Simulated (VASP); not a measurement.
Crystal: BeTe.

```xyz
2
Lattice="0.0000 2.7700 2.7700 2.7700 0.0000 2.7700 2.7700 2.7700 0.0000" Properties=species:S:1:pos:R:3 pbc="T T T"
Be    0.0000    0.0000    0.0000
Te    1.3850    1.3850    1.3850
```

| Item | Value |
| --- | --- |
| Program | VASP 6.6.1 |
| Task | relaxation of volume and atoms at fixed shape |
| Functional | PBE |
| Potentials or basis | VASP PAW PBE potentials, release 64 (Be, Te) |
| Cutoff | 600 eV |
| k mesh | 7 × 7 × 7 |
| Occupations | fermi-dirac, width 0.01 eV |
| Spin | no spin polarisation |

At the start: pressure 4.5 GPa; volume 21.25 Å³/atom.

How do energy, volume and symmetry change on relaxing?

Over 3 steps the energy falls by 19.9 meV/atom and the volume is 22.76 Å³/atom (+7.1 %); space group F-43m (No. 216, to 0.1 Å) before and after.

Step by step:
| step | energy change (eV) | largest force (eV/Å) | pressure (GPa) | volume (Å³) |
| --- | --- | --- | --- | --- |
| 1 | 0.0000 | 0.0000 | 4.47 | 42.51 |
| 2 | -0.0379 | 0.0000 | -0.86 | 46.26 |
| 3 | -0.0398 | 0.0000 | 0.01 | 45.53 |

Final structure:
```xyz
2
Lattice="0.0000 2.8341 2.8341 2.8341 0.0000 2.8341 2.8341 2.8341 0.0000" Properties=species:S:1:pos:R:3 pbc="T T T"
Be    0.0000    0.0000    0.0000
Te    1.4171    1.4171    1.4171
```

Time and hardware: the PBE cell relaxation behind this (2 atoms in its input) took 17 s of wall time on one MPI rank of AMD EPYC 7R13 (Zen 3). The command was `mpirun -np 1 vasp_std > vasp.out`. The host was shared with other jobs.
